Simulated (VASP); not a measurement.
# In2SbAs (I-42d) in VASP: further runs

In2SbAs is run at these levels: PBE; tasks: single point.

Program: VASP 6.6.1. These are calculated values, not measurements. Logs are shortened: lines on timing, memory, paths and dates and some standing lists are left out, and cuts for length are marked.

## 1. The cell of the first run

The structure is tetragonal, space group I-42d (No. 122). Conventional cell: a = 6.352 Å, b = 6.352 Å, c = 12.655 Å, α = 90.00°, β = 90.00°, γ = 90.00°. Within 3.5 Å of As (site symmetry -4) lie 4 In at 2.67 Å. Within 3.5 Å of In (site symmetry 2) lie 2 As at 2.67 Å and 2 Sb at 2.83 Å. Within 3.7 Å of Sb (site symmetry -4) lie 4 In at 2.83 Å.

## 2. Single point, PBE (31.91 Å³/atom)

INCAR reads:

```
SYSTEM = In2SbAs
PREC     = Accurate       ! precision mode
ENCUT    = 520            ! plane-wave cutoff, eV
EDIFF    = 1E-6           ! SCF threshold, eV
ISMEAR   = -1             ! smearing method
SIGMA    = 0.02           ! smearing width, eV
LREAL    = .FALSE.        ! projectors in reciprocal space
LASPH    = .TRUE.         ! aspherical terms in the spheres
NELM     = 60             ! most SCF steps
ALGO     = Normal         ! electronic algorithm
ISIF     = 2              ! what is computed and relaxed
LWAVE    = .FALSE.        ! write WAVECAR
LCHARG   = .FALSE.        ! write CHGCAR
GGA      = PE             ! functional
NBANDS   = 46             ! bands
```

KPOINTS reads:

```
Automatic mesh
0
G
  6 6 6
  0 0 0
```

POSCAR reads:

```
In2SbAs
1.0
   -3.1759129598      3.1759129598      6.3275367333
    3.1759129598     -3.1759129598      6.3275367333
    3.1759129598      3.1759129598     -6.3275367333
As In Sb
2 4 2
Direct
    0.0000000000      0.0000000000      0.0000000000
    0.2500000000      0.7500000000      0.5000000000
    0.6250000000      0.6472307510      0.5222307510
    0.8972307510      0.3750000000      0.0222307510
    0.1250000000      0.1027692490      0.4777692490
    0.3527692490      0.8750000000     -0.0222307510
    0.5000000000      0.5000000000      0.0000000000
    0.7500000000      0.2500000000      0.5000000000
```

Potentials or basis: VASP PAW PBE potentials, release 64 (As, In_d, Sb).

Run with:

```bash
$ cat potpaw_PBE.64/As/POTCAR potpaw_PBE.64/In_d/POTCAR potpaw_PBE.64/Sb/POTCAR > POTCAR
$ mpirun -np 1 vasp_std > vasp.out
```

OUTCAR:

```text
SYSTEM = In2SbAs
   PREC = Accurate
   ENCUT = 520
   EDIFF = 1E-6
   ISMEAR = -1
   LREAL = .FALSE.
   LASPH = .TRUE.
   NELM = 60
   ISIF = 2
   GGA = PE

 ion  position               nearest neighbor table
   1  0.000  0.000  0.000-   3 2.67   5 2.67   6 2.67   4 2.67
   2  0.250  0.750  0.500-   4 2.67   5 2.67   6 2.67   3 2.67
   3  0.625  0.647  0.522-   1 2.67   2 2.67   8 2.83   7 2.83
   4  0.897  0.375  0.022-   2 2.67   1 2.67   7 2.83   8 2.83
   5  0.125  0.103  0.478-   1 2.67   2 2.67   7 2.83   8 2.83
   6  0.353  0.875  0.978-   1 2.67   2 2.67   8 2.83   7 2.83
   7  0.500  0.500  0.000-   3 2.83   4 2.83   6 2.83   5 2.83
   8  0.750  0.250  0.500-   4 2.83   3 2.83   5 2.83   6 2.83

  LATTYP: Found a body centered tetragonal cell.
 ALAT       =     6.3518259196
 C/A-ratio  =     1.9923520617

  Lattice vectors:

 A1 = (  -3.1759129598,   3.1759129598,   6.3275367333)
 A2 = (   3.1759129598,  -3.1759129598,   6.3275367333)
 A3 = (   3.1759129598,   3.1759129598,  -6.3275367333)

Analysis of symmetry for initial positions (statically):
=====================================================================
 Subroutine PRICEL returns:
 Original cell was already a primitive cell.

 Routine SETGRP: Setting up the symmetry group for a
 body centered tetragonal supercell.

 Subroutine GETGRP returns: Found  8 space group operations
 (whereof  4 operations were pure point group operations)
 out of a pool of 16 trial point group operations.

The static configuration has the point symmetry S_4 .
 The point group associated with its full space group is D_2d.

Analysis of symmetry for dynamics (positions and initial velocities):
=====================================================================
 Subroutine PRICEL returns:
 Original cell was already a primitive cell.

 Routine SETGRP: Setting up the symmetry group for a
 body centered tetragonal supercell.

 Subroutine GETGRP returns: Found  8 space group operations
 (whereof  4 operations were pure point group operations)
 out of a pool of 16 trial point group operations.

The dynamic configuration has the point symmetry S_4 .
 The point group associated with its full space group is D_2d.

 Subroutine INISYM returns: Found  8 space group operations
 (whereof  4 operations are pure point group operations),
 and found     1 'primitive' translations

----------------------------------------------------------------------------------------

                                     Primitive cell

  volume of cell :     255.2889

  direct lattice vectors                    reciprocal lattice vectors
    -3.175912960  3.175912960  6.327536733     0.000000000  0.157435045  0.079019691
     3.175912960 -3.175912960  6.327536733     0.157435045  0.000000000  0.079019691
     3.175912960  3.175912960 -6.327536733     0.157435045  0.157435045  0.000000000

  length of vectors
     7.759546853  7.759546853  7.759546853     0.176153073  0.176153073  0.222646776

  position of ions in fractional coordinates (direct lattice)
     0.000000000  0.000000000  0.000000000
     0.250000000  0.750000000  0.500000000
     0.625000000  0.647230751  0.522230751
     0.897230751  0.375000000  0.022230751
     0.125000000  0.102769249  0.477769249
     0.352769249  0.875000000  0.977769249
     0.500000000  0.500000000  0.000000000
     0.750000000  0.250000000  0.500000000

  ion indices of the primitive-cell ions
   primitive index   ion index
                 1           1
                 2           2
                 3           3
                 4           4
                 5           5
                 6           6
                 7           7
                 8           8

----------------------------------------------------------------------------------------

 KPOINTS: Automatic mesh

Automatic generation of k-mesh.
 Grid dimensions read from file:
 generate k-points for:    6    6    6

 Generating k-lattice:

  Cartesian coordinates                     Fractional coordinates (reciprocal lattice)
     0.000000000  0.026239174  0.013169949     0.166666667  0.000000000  0.000000000
     0.026239174  0.000000000  0.013169949     0.000000000  0.166666667  0.000000000
     0.026239174  0.026239174  0.000000000     0.000000000  0.000000000  0.166666667

  Length of vectors
     0.029358845  0.029358845  0.037107796

  Shift w.r.t. Gamma in fractional coordinates (k-lattice)
     0.000000000  0.000000000  0.000000000

 Subroutine IBZKPT returns following result:
 ===========================================

 Found     30 irreducible k-points:

 Following reciprocal coordinates:
            Coordinates               Weight
  0.000000  0.000000  0.000000      1.000000
  0.166667  0.000000 -0.000000      8.000000
  0.333333  0.000000 -0.000000      8.000000
  0.500000  0.000000 -0.000000      4.000000
  0.166667  0.166667 -0.000000      8.000000
  0.333333  0.166667 -0.000000     16.000000
[... 16 lines left out ...]
 -0.333333 -0.333333  0.166667      8.000000
 -0.166667 -0.333333  0.166667      8.000000
 [... further k-points ...]
   k-points           NKPTS =     30   k-points in BZ     NKDIM =     30   number of bands    NBANDS=     46
   number of dos      NEDOS =    301   number of ions     NIONS =      8
   total plane-waves  NPLWV = 216000
   dimension x,y,z NGX =    60 NGY =   60 NGZ =   60
   dimension x,y,z NGXF=   120 NGYF=  120 NGZF=  120
   ions per type =               2   4   2
   NGX,Y,Z   is equivalent  to a cutoff of  12.85, 12.85, 12.85 a.u.
   NGXF,Y,Z  is equivalent  to a cutoff of  25.71, 25.71, 25.71 a.u.
 SYSTEM =  In2SbAs
   PREC   = accura    normal or accurate (medium, high low for compatibility)
   ISTART =      0    job   : 0-new  1-cont  2-samecut
   ICHARG =      2    charge: 1-file 2-atom 10-const
   ISPIN  =      1    spin polarized calculation?
   LNONCOLLINEAR =      F non collinear calculations
   LSORBIT =      F    spin-orbit coupling
   LASPH  =      T    aspherical Exc in radial PAW
   ENCUT  =  520.0 eV  38.22 Ry    6.18 a.u.  14.43 14.43 14.43*2*pi/ulx,y,z
   NELM   =     60;   NELMIN=  2; NELMDL= -5     # of ELM steps
   EDIFF  = 0.1E-05   stopping-criterion for ELM
   LREAL  =      F    real-space projection
   EDIFFG = 0.1E-04   stopping-criterion for IOM
   NSW    =      0    number of steps for IOM
   IBRION =     -1    ionic relax: 0-MD 1-quasi-New 2-CG
   NFREE  =      0    steps in history (QN), initial steepest desc. (CG)
   ISIF   =      2    stress and relaxation
   ISYM   =      2    0-nonsym 1-usesym 2-fastsym
   POTIM  = 0.5000    time-step for ionic-motion
   TEBEG  =    0.0;   TEEND  =   0.0 temperature during run
   PSTRESS=    0.0 pullay stress
   NELECT =      72.0000    total number of electrons
   NUPDOWN=      -1.0000    fix difference up-down
   EMIN   =  10.00;   EMAX   =-10.00  energy-range for DOS
   EFERMI =   0.00;   METHOD = LEGACY
   ISMEAR =    -1;   SIGMA  =   0.02  broadening in eV -4-tet -1-fermi 0-gaus
   EFERMI_NEDOS =   21; number of points for ismear=-14 and -15
   IALGO  =     38    algorithm
   IMIX   =      4    mixing-type and parameters
     AMIX     =   0.40;   BMIX     =  1.00
     AMIX_MAG =   1.60;   BMIX_MAG =  1.00
  volume/ion in A,a.u.               =      31.91       215.35
  Fermi-wavevector in a.u.,A,eV,Ry     =   1.073598  2.028806 15.682249  1.152613
  Thomas-Fermi vector in A             =   2.209402
   LORBIT       =      0    0 simple, 1 ext, 2 COOP (PROOUT), +10 PAW based schemes
   GGA     = PE    functional components
   LHFCALC =     F    Hartree Fock is set to
   AEXX    =    0.0000 exact exchange contribution
   IVDW    =     0    specifies the selected vdW correction
   LEPSILON=     F    determine dielectric tensor
   LRPA    =     F    only Hartree local field effects (RPA)
 non-spin polarized calculation
  energy-cutoff  :      520.00
  volume of cell :      255.29
 maximum number of plane-waves:      6904
 NGX is ok and might be reduce to    60
   NGX = 29   NGY = 29   NGZ = 29

 number of electron      72.0000000 magnetization

 Free energy of the ion-electron system (eV)
  ---------------------------------------------------
  ext. energy  EPLUGINS =         0.00000000
  ---------------------------------------------------
  free energy    TOTEN  =       -29.23083045 eV

  energy without entropy =      -29.23051310  energy(sigma->0) =      -29.23067178

 E-fermi :   4.4857     XC(G=0):  -8.7298

 val. band max:        4.4554739258   @ k =   0.0000   0.0000   0.0000
 cond. band min:       4.4959192090   @ k =   0.0000   0.0000   0.0000
 fundamental gap:      0.0404452832
 Fermi energy:         4.4857227589

 k-point     1 :       0.0000    0.0000    0.0000
  band No.  band energies     occupation
      1     -10.0918      2.00000
      2     -10.0634      2.00000
      3     -10.0280      2.00000
      4      -9.9602      2.00000
      5      -9.9593      2.00000
      6      -9.9593      2.00000
[... 38 lines left out ...]
     45       8.5488      0.00000
     46       8.6773      0.00000

 k-point     2 :       0.1667    0.0000   -0.0000
  band No.  band energies     occupation
      1     -10.0886      2.00000
      2     -10.0623      2.00000
      3     -10.0244      2.00000
      4      -9.9663      2.00000
      5      -9.9573      2.00000
      6      -9.9552      2.00000
[... 38 lines left out ...]
     45       8.3302      0.00000
     46       8.8446      0.00000

 k-point     3 :       0.3333    0.0000   -0.0000
  band No.  band energies     occupation
      1     -10.0813      2.00000
      2     -10.0597      2.00000
      3     -10.0144      2.00000
      4      -9.9819      2.00000
      5      -9.9500      2.00000
      6      -9.9456      2.00000
[... 1018 lines left out ...]
     45       8.9213      0.00000
     46       9.1406      0.00000

 k-point    24 :      -0.1667   -0.3333    0.1667
  band No.  band energies     occupation
      1     -10.0860      2.00000
      2     -10.0697      2.00000
      3     -10.0232      2.00000
      4      -9.9763      2.00000
      5      -9.9532      2.00000
      6      -9.9500      2.00000
[... 38 lines left out ...]
     45       8.3966      0.00000
     46       8.8467      0.00000

 [... further k-points ...]

------------------------ aborting loop because EDIFF is reached ----------------------------------------

  FORCE on cell =-STRESS in cart. coord.  units (eV):
  Direction    XX          YY          ZZ          XY          YZ          ZX
  --------------------------------------------------------------------------------------
  -------------------------------------------------------------------------------------
  Total        2.2063663      2.2063663      2.1965848      0.0000000     -0.0000000      0.0000000
  in kB       13.8470208     13.8470208     13.7856331      0.0000000     -0.0000000      0.0000000
  external PRESSURE =      13.8265582 kB  Pullay stress =       0.0000000 kB

 VOLUME and BASIS-vectors are now :
 -----------------------------------------------------------------------------
  energy-cutoff  :      520.00
  volume of cell :      255.29
      direct lattice vectors                 reciprocal lattice vectors
    -3.175912960  3.175912960  6.327536733     0.000000000  0.157435045  0.079019691
     3.175912960 -3.175912960  6.327536733     0.157435045  0.000000000  0.079019691
     3.175912960  3.175912960 -6.327536733     0.157435045  0.157435045  0.000000000

 POSITION                                       TOTAL-FORCE (eV/Angst)
 -----------------------------------------------------------------------------------
      0.00000      0.00000      0.00000        -0.000000      0.000000      0.000000
      3.17591     -0.00000      3.16377        -0.000000      0.000000      0.000000
      1.72916      1.58796      4.74565         0.003371      0.000000     -0.000000
     -1.58796      1.72916      7.90942        -0.000000      0.003371     -0.000000
      1.44675      1.58796     -1.58188        -0.003371      0.000000      0.000000
      4.76387      1.44675      1.58188        -0.000000     -0.003371      0.000000
      0.00000      0.00000      6.32754        -0.000000      0.000000      0.000000
     -0.00000      3.17591      3.16377        -0.000000      0.000000     -0.000000
 -----------------------------------------------------------------------------------
    total drift:                               -0.000000     -0.000000      0.000001

  FREE ENERGIE OF THE ION-ELECTRON SYSTEM (eV)
  ---------------------------------------------------
  free  energy   TOTEN  =       -29.2308304494 eV

  energy  without entropy=      -29.2305131023  energy(sigma->0) =      -29.23067178
```

Wall time 19 min (1 thread of Oxide Virtual Turin-like, shared host); peak memory 0.61 GiB.

Results:

```
Free energy            : -29.2308 eV
Pressure               : 1.4 GPa
Largest force          : 0.003 eV/Å
Band gap on the k mesh : 0.04 eV
```

Forces on the atoms (eV/Å):
```
As   0.000  0.000  0.000
As   0.000  0.000  0.000
In   0.003  0.000  0.000
In   0.000  0.003  0.000
In  -0.003  0.000  0.000
In   0.000 -0.003  0.000
Sb   0.000  0.000  0.000
Sb   0.000  0.000  0.000
```

Caveat: semilocal functionals underestimate gaps, and a narrow one can read as zero; spin-orbit coupling is left out, which moves the levels of the heavy elements.

(Continued in part 2 of 2.)
